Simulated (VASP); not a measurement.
# SnO (P4/nmm) in VASP: settings compared, part 2 of 2

VASP 6.6.1. The steps go on from the part before.

### 3 Single point, RPBE

This run uses another cell than the first one, of 21.66 Å³/atom.

The input, INCAR:

```
PREC = Accurate
ENCUT = 1340
EDIFF = 1E-6
ISMEAR = -1
SIGMA = 0.05
LREAL = False
LASPH = True
NELM = 120
ALGO = Normal
ISIF = 2
LWAVE = False
LCHARG = False
GGA = RP
NBANDS = 28
GGA_COMPAT = False
```

The input, KPOINTS:

```
Automatic mesh
0
Gamma
  7 7 6
```

The input, POSCAR:

```
SnO
1.0
    3.9124747133      0.0000000000      0.0000000000
    0.0000000000      3.9124747133      0.0000000000
    0.0000000000      0.0000000000      5.6587015908
Sn O
2 2
Direct
    0.5000000000      0.0000000000      0.7940201264
    0.0000000000      0.5000000000      0.2059798736
    0.0000000000      0.0000000000      0.0000000000
    0.5000000000      0.5000000000      0.0000000000
```

Potentials or basis: VASP PAW PBE potentials, release 64 (Sn_d, O_h).

Command:

```
> cat potpaw_PBE.64/Sn_d/POTCAR potpaw_PBE.64/O_h/POTCAR > POTCAR
> mpirun -np 1 vasp_std > vasp.out
```

OUTCAR:

```text
PREC = Accurate
   ENCUT = 1340
   EDIFF = 1E-6
   ISMEAR = -1
   LREAL = False
   LASPH = True
   NELM = 120
   ISIF = 2
   GGA = RP

 ion  position               nearest neighbor table
   1  0.500  0.000  0.794-   3 2.28   4 2.28   4 2.28   3 2.28   2 3.62   2 3.62   2 3.62   2 3.62

   2  0.000  0.500  0.206-   3 2.28   4 2.28   3 2.28   4 2.28   1 3.62   1 3.62   1 3.62   1 3.62

   3  0.000  0.000  0.000-   1 2.28   2 2.28   2 2.28   1 2.28
   4  0.500  0.500  0.000-   1 2.28   2 2.28   1 2.28   2 2.28

  LATTYP: Found a simple tetragonal cell.
 ALAT       =     3.9124747133
 C/A-ratio  =     1.4463228533

  Lattice vectors:

 A1 = (   3.9124747133,   0.0000000000,   0.0000000000)
 A2 = (   0.0000000000,   3.9124747133,   0.0000000000)
 A3 = (   0.0000000000,   0.0000000000,   5.6587015908)

Analysis of symmetry for initial positions (statically):
=====================================================================
 Subroutine PRICEL returns:
 Original cell was already a primitive cell.

 Routine SETGRP: Setting up the symmetry group for a
 simple tetragonal supercell.

 Subroutine GETGRP returns: Found 16 space group operations
 (whereof  8 operations were pure point group operations)
 out of a pool of 16 trial point group operations.

The static configuration has the point symmetry D_2d.
 The point group associated with its full space group is D_4h.

Analysis of symmetry for dynamics (positions and initial velocities):
=====================================================================
 Subroutine PRICEL returns:
 Original cell was already a primitive cell.

 Routine SETGRP: Setting up the symmetry group for a
 simple tetragonal supercell.

 Subroutine GETGRP returns: Found 16 space group operations
 (whereof  8 operations were pure point group operations)
 out of a pool of 16 trial point group operations.

The dynamic configuration has the point symmetry D_2d.
 The point group associated with its full space group is D_4h.

 Subroutine INISYM returns: Found 16 space group operations
 (whereof  8 operations are pure point group operations),
 and found     1 'primitive' translations

----------------------------------------------------------------------------------------

                                     Primitive cell

  volume of cell :      86.6203

  direct lattice vectors                    reciprocal lattice vectors
     3.912474713  0.000000000  0.000000000     0.255592706  0.000000000  0.000000000
     0.000000000  3.912474713  0.000000000     0.000000000  0.255592706  0.000000000
     0.000000000  0.000000000  5.658701591     0.000000000  0.000000000  0.176718985

  length of vectors
     3.912474713  3.912474713  5.658701591     0.255592706  0.255592706  0.176718985

  position of ions in fractional coordinates (direct lattice)
     0.500000000  0.000000000  0.794020126
     0.000000000  0.500000000  0.205979874
     0.000000000  0.000000000  0.000000000
     0.500000000  0.500000000  0.000000000

  ion indices of the primitive-cell ions
   primitive index   ion index
                 1           1
                 2           2
[... 22 lines left out ...]
     0.000000000  0.000000000  0.000000000

 Subroutine IBZKPT returns following result:
 ===========================================

 Found     40 irreducible k-points:

 Following reciprocal coordinates:
            Coordinates               Weight
  0.000000  0.000000  0.000000      1.000000
  0.142857  0.000000  0.000000      4.000000
  0.285714  0.000000  0.000000      4.000000
  0.428571  0.000000  0.000000      4.000000
  0.142857  0.142857  0.000000      4.000000
  0.285714  0.142857  0.000000      8.000000
[... 16 lines left out ...]
  0.285714  0.000000  0.333333      8.000000
  0.428571  0.000000  0.333333      8.000000
 [... further k-points ...]
   k-points           NKPTS =     40   k-points in BZ     NKDIM =     40   number of bands    NBANDS=     28
   number of dos      NEDOS =    301   number of ions     NIONS =      4
   total plane-waves  NPLWV = 161280
   dimension x,y,z NGX =    48 NGY =   48 NGZ =   70
   dimension x,y,z NGXF=    96 NGYF=   96 NGZF=  140
   ions per type =               2   2
   NGX,Y,Z   is equivalent  to a cutoff of  20.40, 20.40, 20.57 a.u.
   NGXF,Y,Z  is equivalent  to a cutoff of  40.79, 40.79, 41.13 a.u.
 SYSTEM =  unknown system
   PREC   = accura    normal or accurate (medium, high low for compatibility)
   ISTART =      0    job   : 0-new  1-cont  2-samecut
   ICHARG =      2    charge: 1-file 2-atom 10-const
   ISPIN  =      1    spin polarized calculation?
   LNONCOLLINEAR =      F non collinear calculations
   LSORBIT =      F    spin-orbit coupling
   LASPH  =      T    aspherical Exc in radial PAW
   ENCUT  = 1340.0 eV  98.49 Ry    9.92 a.u.  11.68 11.68 16.89*2*pi/ulx,y,z
   NELM   =    120;   NELMIN=  2; NELMDL= -5     # of ELM steps
   EDIFF  = 0.1E-05   stopping-criterion for ELM
   LREAL  =      F    real-space projection
   EDIFFG = 0.1E-04   stopping-criterion for IOM
   NSW    =      0    number of steps for IOM
   IBRION =     -1    ionic relax: 0-MD 1-quasi-New 2-CG
   NFREE  =      0    steps in history (QN), initial steepest desc. (CG)
   ISIF   =      2    stress and relaxation
   ISYM   =      2    0-nonsym 1-usesym 2-fastsym
   POTIM  = 0.5000    time-step for ionic-motion
   TEBEG  =    0.0;   TEEND  =   0.0 temperature during run
   PSTRESS=    0.0 pullay stress
   NELECT =      40.0000    total number of electrons
   NUPDOWN=      -1.0000    fix difference up-down
   EMIN   =  10.00;   EMAX   =-10.00  energy-range for DOS
   EFERMI =   0.00;   METHOD = LEGACY
   ISMEAR =    -1;   SIGMA  =   0.05  broadening in eV -4-tet -1-fermi 0-gaus
   EFERMI_NEDOS =   21; number of points for ismear=-14 and -15
   IALGO  =     38    algorithm
   IMIX   =      4    mixing-type and parameters
     AMIX     =   0.40;   BMIX     =  1.00
     AMIX_MAG =   1.60;   BMIX_MAG =  1.00
  volume/ion in A,a.u.               =      21.66       146.14
  Fermi-wavevector in a.u.,A,eV,Ry     =   1.265382  2.391225 21.785523  1.601191
  Thomas-Fermi vector in A             =   2.398638
   LORBIT       =      0    0 simple, 1 ext, 2 COOP (PROOUT), +10 PAW based schemes
   GGA     = RP    functional components
   LHFCALC =     F    Hartree Fock is set to
   AEXX    =    0.0000 exact exchange contribution
   IVDW    =     0    specifies the selected vdW correction
   LEPSILON=     F    determine dielectric tensor
   LRPA    =     F    only Hartree local field effects (RPA)
 non-spin polarized calculation
  energy-cutoff  :     1340.00
  volume of cell :       86.62
 maximum number of plane-waves:      9687
 NGX is ok and might be reduce to    48

 number of electron      40.0000000 magnetization

 Free energy of the ion-electron system (eV)
  ---------------------------------------------------
  ext. energy  EPLUGINS =         0.00000000
  ---------------------------------------------------
  free energy    TOTEN  =       -21.30045672 eV

  energy without entropy =      -21.30045671  energy(sigma->0) =      -21.30045672

 E-fermi :   5.7089     XC(G=0):  -8.8301

 val. band max:        4.9289203922   @ k =   0.0000   0.0000   0.0000
 cond. band min:       6.5156707892   @ k =   0.4286   0.4286   0.0000
 fundamental gap:      1.5867503970
 Fermi energy:         5.7088845979

 k-point     1 :       0.0000    0.0000    0.0000
  band No.  band energies     occupation
      1     -16.5453      2.00000
      2     -16.2326      2.00000
      3     -16.2161      2.00000
      4     -16.2161      2.00000
      5     -16.2056      2.00000
      6     -16.1806      2.00000
[... 733 lines left out ...]
     27      14.3557      0.00000
     28      14.8446      0.00000

 [... further k-points ...]

------------------------ aborting loop because EDIFF is reached ----------------------------------------

  FORCE on cell =-STRESS in cart. coord.  units (eV):
  Direction    XX          YY          ZZ          XY          YZ          ZX
  --------------------------------------------------------------------------------------
  -------------------------------------------------------------------------------------
  Total        0.0469592      0.0469592      0.0900234      0.0000000      0.0000000      0.0000000
  in kB        0.8685829      0.8685829      1.6651225      0.0000000      0.0000000      0.0000000
  external PRESSURE =       1.1340961 kB  Pullay stress =       0.0000000 kB

 VOLUME and BASIS-vectors are now :
 -----------------------------------------------------------------------------
  energy-cutoff  :     1340.00
  volume of cell :       86.62
      direct lattice vectors                 reciprocal lattice vectors
     3.912474713  0.000000000  0.000000000     0.255592706  0.000000000  0.000000000
     0.000000000  3.912474713  0.000000000     0.000000000  0.255592706  0.000000000
     0.000000000  0.000000000  5.658701591     0.000000000  0.000000000  0.176718985

 POSITION                                       TOTAL-FORCE (eV/Angst)
 -----------------------------------------------------------------------------------
      1.95624      0.00000      4.49312         0.000000      0.000000     -0.065827
      0.00000      1.95624      1.16558         0.000000      0.000000      0.065827
      0.00000      0.00000      0.00000         0.000000      0.000000      0.000000
      1.95624      1.95624      0.00000         0.000000      0.000000      0.000000
 -----------------------------------------------------------------------------------
    total drift:                                0.000000      0.000000      0.000000

  FREE ENERGIE OF THE ION-ELECTRON SYSTEM (eV)
  ---------------------------------------------------
  free  energy   TOTEN  =       -21.3004567221 eV

  energy  without entropy=      -21.3004567141  energy(sigma->0) =      -21.30045672
```

stdout:

```text
POSCAR found type information on POSCAR SnO
 POSCAR found :  2 types and       4 ions
 scaLAPACK will be used
 -----------------------------------------------------------------------------
|                                                                             |
|                                                                             |
|     You enforced a specific xc type in the INCAR file but a different       |
|     I HOPE YOU KNOW WHAT YOU ARE DOING!                                     |
|                                                                             |
 -----------------------------------------------------------------------------

 LDA part: xc-table for (Slater+PW92), standard interpolation
 POSCAR, INCAR and KPOINTS ok, starting setup
 FFT: planning ... GRIDC
 FFT: planning ... GRID_SOFT
 FFT: planning ... GRID
 WAVECAR not read
 entering main loop
```

Wall time 5 min (1 thread of AMD EPYC 7R13 (Zen 3), shared host); peak memory 0.57 GiB.

Results:

```yaml
Free_energy: -21.3005 eV
Pressure: 0.1 GPa
Largest_force: 0.066 eV/Å
Band_gap_on_the_k_mesh: 1.59 eV (least direct gap 1.79 eV)
```

Forces on the atoms (eV/Å):
```
Sn   0.000  0.000 -0.066
Sn   0.000  0.000  0.066
O    0.000  0.000  0.000
O    0.000  0.000  0.000
```

Levels at points of the mesh, in eV from the valence-band top:
```
           k point  band 16  band 17  band 18  band 19  band 20  band 21  band 22  band 23  band 24  band 25
(0.00, 0.00, 0.00)    -5.31    -2.78    -2.52    -2.52     0.00     1.79     3.55     5.26     5.26     5.62
(0.00, 0.00, 0.50)    -3.79    -2.80    -2.53    -2.53    -1.52     1.97     3.80     4.09     4.09     7.26
```

Caveat: the PAW data sets were made with another functional, which shifts forces and pressure a little; spin-orbit coupling is left out, which moves the levels of the heavy elements. A k mesh can miss the band edges.

### 4 Single point, LDA

This run uses another cell than the first one, of 16.53 Å³/atom.

The input, INCAR:

```
SYSTEM = SnO
PREC = Accurate
ENCUT = 1340
EDIFF = 1E-6
ISMEAR = -1
SIGMA = 0.05
LREAL = .FALSE.
LASPH = .TRUE.
NELM = 120
ALGO = Normal
ISIF = 2
LWAVE = .FALSE.
LCHARG = .FALSE.
NBANDS = 28
GGA_COMPAT = .FALSE.
```

The input, KPOINTS:

```
regular mesh
0
G
  7 7 6
  0 0 0
```

The input, POSCAR:

```
SnO
1.0
    3.7669653971      0.0000000000      0.0000000000
    0.0000000000      3.7669653971      0.0000000000
    0.0000000000      0.0000000000      4.6594550730
Sn O
2 2
Direct
    0.5000000000      0.0000000000      0.7543158125
    0.0000000000      0.5000000000      0.2456841875
    0.0000000000      0.0000000000      0.0000000000
    0.5000000000      0.5000000000      0.0000000000
```

Potentials or basis: VASP PAW LDA potentials, release 64 (Sn_d, O_h).

Command:

```
> cat potpaw_LDA.64/Sn_d/POTCAR potpaw_LDA.64/O_h/POTCAR > POTCAR
> mpirun -np 1 vasp_std > vasp.out
```

Run time: 4.3 min. Hardware: 1 thread of Intel Xeon Platinum 8259CL at 2.50GHz (Skylake/Cascade Lake), shared host; peak memory 0.44 GiB.

It converged, with:

| Item | Value |
| --- | --- |
| Free energy | -25.7498 eV |
| Pressure | 0.2 GPa |
| Largest force | 0.108 eV/Å |
| Band gap on the k mesh | 0.05 eV (least direct gap 1.86 eV) |

Forces in eV/Å, atoms in the order of the input:
```
Sn   0.000  0.000 -0.108
Sn   0.000  0.000  0.108
O    0.000  0.000  0.000
O    0.000  0.000  0.000
```

Levels at points of the mesh, in eV from the valence-band top:
| k point | band 16 | band 17 | band 18 | band 19 | band 20 | band 21 | band 22 | band 23 | band 24 | band 25 |
| --- | --- | --- | --- | --- | --- | --- | --- | --- | --- | --- |
| (0.00, 0.00, 0.00) | -6.60 | -3.65 | -3.34 | -3.34 | 0.00 | 2.28 | 4.53 | 4.53 | 4.63 | 5.85 |
| (0.00, 0.00, 0.50) | -3.74 | -3.36 | -3.36 | -2.79 | -2.30 | 1.54 | 2.65 | 2.65 | 3.57 | 8.08 |

Caveat: semilocal functionals underestimate gaps, and a narrow one can read as zero; spin-orbit coupling is left out, which moves the levels of the heavy elements.

### 5 Single point, PBEsol

This run uses another cell than the first one, of 17.21 Å³/atom.

The input, INCAR:

```
SYSTEM = SnO
  ALGO = Normal
  EDIFF = 1E-6
  ENCUT = 1340
  GGA = PS
  GGA_COMPAT = .False.
  ISIF = 2
  ISMEAR = -1
  LASPH = .True.
  LCHARG = .False.
  LREAL = .False.
  LWAVE = .False.
  NBANDS = 28
  NELM = 120
  PREC = Accurate
  SIGMA = 0.05
```

The input, KPOINTS:

```
k-points
0
Gamma
  7 7 6
  0 0 0
```

The input, POSCAR:

```
SnO
1.0
    3.8057824509      0.0000000000      0.0000000000
    0.0000000000      3.8057824509      0.0000000000
    0.0000000000      0.0000000000      4.7517118638
Sn O
2 2
Direct
    0.5000000000      0.0000000000      0.7575602647
    0.0000000000      0.5000000000      0.2424397353
    0.0000000000      0.0000000000      0.0000000000
    0.5000000000      0.5000000000      0.0000000000
```

Potentials or basis: VASP PAW PBE potentials, release 64 (Sn_d, O_h).

Command:

```
> cat potpaw_PBE.64/Sn_d/POTCAR potpaw_PBE.64/O_h/POTCAR > POTCAR
> mpirun -np 1 vasp_std > vasp.out
```

Wall time 4.5 min (1 thread of AMD EPYC 7R13 (Zen 3), shared host); peak memory 0.49 GiB.

It converged, with:

```yaml
Free_energy: -24.2286 eV
Pressure: 0.2 GPa
Largest_force: 0.078 eV/Å
Band_gap_on_the_k_mesh: 0.16 eV (least direct gap 1.91 eV)
```

Forces on the atoms (eV/Å):
```
Sn   0.000  0.000 -0.078
Sn   0.000  0.000  0.078
O    0.000  0.000  0.000
O    0.000  0.000  0.000
```

Levels at points of the mesh, in eV from the valence-band top:
```csv
k point,band 18,band 19,band 20,band 21,band 22,band 23
"(0.00, 0.00, 0.00)",-3.18,-3.18,0.00,2.13,4.52,4.57
"(0.00, 0.00, 0.50)",-3.20,-2.99,-2.19,1.59,2.79,2.79
```

Caveat: semilocal functionals underestimate gaps, and a narrow one can read as zero; the PAW data sets were made with another functional, which shifts forces and pressure a little; spin-orbit coupling is left out, which moves the levels of the heavy elements. A k mesh can miss the band edges.

### 6 Single point, PBEsol, non-collinear spin, zero start, spin-orbit coupling

This run uses another cell than the first one, of 17.77 Å³/atom.

The input, INCAR:

```
  PREC = Accurate
  ENCUT = 520
  EDIFF = 1E-7
  ISMEAR = -1
  SIGMA = 0.05
  LREAL = F
  LASPH = T
  NELM = 150
  ALGO = Normal
  ISIF = 2
  LWAVE = F
  LCHARG = T
  LNONCOLLINEAR = T
  MAGMOM = 0 0 0 0 0 0 0 0 0 0 0 0
  LORBIT = 11
  LSORBIT = T
  GGA_COMPAT = F
  LORBMOM = T
  GGA = PS
  LVHAR = T
  NBANDS = 54
```

The input, KPOINTS:

```
regular mesh
0
Gamma
  7 7 6
```

The input, POSCAR:

```
SnO
1.0
    3.8136952200      0.0000000000      0.0000000000
    0.0000000000      3.8136952200      0.0000000000
    0.0000000000      0.0000000000      4.8869133000
Sn O
2 2
Direct
    0.5000000000      0.0000000000      0.7646261400
    0.0000000000      0.5000000000      0.2353738600
    0.0000000000      0.0000000000      0.0000000000
    0.5000000000      0.5000000000      0.0000000000
```

Potentials or basis: VASP PAW PBE potentials, release 64 (Sn_d, O).

Command:

```
> cat potpaw_PBE.64/Sn_d/POTCAR potpaw_PBE.64/O/POTCAR > POTCAR
> mpirun -np 1 vasp_ncl > vasp.out
```

Wall time 10 min (1 thread of Intel Xeon 8259CL, shared host); peak memory 0.42 GiB.

Results (log left out):

| Quantity | Value |
| --- | --- |
| Free energy | -24.2841 eV |
| Pressure | -0.3 GPa |
| Largest force | 0.162 eV/Å |
| Net moment | 0.00 μB per cell |
| Valence electrons inside the program's atomic spheres | Sn 12.13; O 4.99 |

Forces on the atoms (eV/Å):
```
Sn   0.000  0.000 -0.162
Sn   0.000  0.000  0.162
O    0.000  0.000  0.000
O    0.000  0.000  0.000
```

Stress tensor (GPa, compression positive):
```
-0.29  0.00  0.00
 0.00 -0.29  0.00
 0.00  0.00 -0.39
```

Moments on the atoms (μB; x, y, z):
```
Sn  0.00 0.00 0.00
Sn  0.00 0.00 0.00
O   0.00 0.00 0.00
O   0.00 0.00 0.00
```

Caveat: the PAW data sets were made with another functional, which shifts forces and pressure a little.

### 7 Summary

```csv
level,potentials or basis,spin,cell,cutoff (eV),gap on the mesh (eV),pressure (GPa),largest force (eV/Å)
PBE+D4,"VASP PAW PBE potentials, release 64 (Sn_d, O_h)",off,"a = 3.836, b = 3.836, c = 4.742 Å, 4 atoms, atomic positions A",1340,0.22,0.1,0.07
RPBE,"VASP PAW PBE potentials, release 64 (Sn_d, O_h)",off,"a = 3.912, b = 3.912, c = 5.659 Å, 4 atoms, atomic positions B",1340,1.59,0.1,0.07
LDA,"VASP PAW LDA potentials, release 64 (Sn_d, O_h)",off,"a = 3.767, b = 3.767, c = 4.659 Å, 4 atoms, atomic positions C",1340,0.05,0.2,0.11
PBEsol,"VASP PAW PBE potentials, release 64 (Sn_d, O_h)",off,"a = 3.806, b = 3.806, c = 4.752 Å, 4 atoms, atomic positions D",1340,0.16,0.2,0.08
PBEsol,"VASP PAW PBE potentials, release 64 (Sn_d, O)","non-collinear, zero start, SOC","a = 3.814, b = 3.814, c = 4.887 Å, 4 atoms, atomic positions E",520,-,-0.3,0.16
```

Alike in all rows: task single point; k mesh 7 × 7 × 6; smearing fermi-dirac 0.05 eV.

Caveats: spin-orbit coupling is left out, which moves the levels of the heavy elements (at least some runs); semilocal functionals underestimate gaps, and a narrow one can read as zero (at least some runs); the PAW data sets were made with another functional, which shifts forces and pressure a little (at least some runs).

Total energies depend on the potentials used, so only differences within one code and one set of settings carry meaning.
